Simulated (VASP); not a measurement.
Crystal: AlFe.

```
Al Fe
1.0
     2.91000    0.00000    0.00000
     0.00000    2.91000    0.00000
     0.00000    0.00000    2.91000
Al Fe
1 1
Direct
  0.00000 0.00000 0.00000
  0.50000 0.50000 0.50000
```

Base run:

| Property | Result |
| --- | --- |
| Program | VASP 6.6.1 |
| Functional | LDA |
| Potentials or basis | VASP PAW LDA potentials, release 64 (Al, Fe) |
| Cutoff | 600 eV |
| k mesh | 11 × 11 × 11 |
| Occupations | fermi-dirac, width 0.1 eV |
| Spin | collinear spin, ferromagnetic start |
| Starting moments | [0.27, 3.74] μB |
| Fixed moment | 4.2 μB |

Its results: pressure 30.0 GPa; site moments Al +0.13; Fe +3.52 μB.

Question: The run is repeated on the same cell with these changes: fixed moment from 4.2 μB to 1.1 μB; moments at the start from [0.27, 3.74] to [-0.03, 1.23]. What comes out?

Answer: Pressure -13.5 GPa; site moments Al -0.03; Fe +1.12 μB.

Caveats: the total moment is fixed, so each spin has its own Fermi level and the state may be an excited one; the cell stands under pressure (at least some runs); the cell stands under tension (at least some runs).

Timing: of two timed runs behind this (LDA single point; inputs of 2 atoms), the shorter took 25 s of wall time and the longer 30 s, on one MPI rank of Intel Xeon 8481C. Launch command: `mpirun -np 1 vasp_std > vasp.out`. The hosts were shared, so the times are rough.
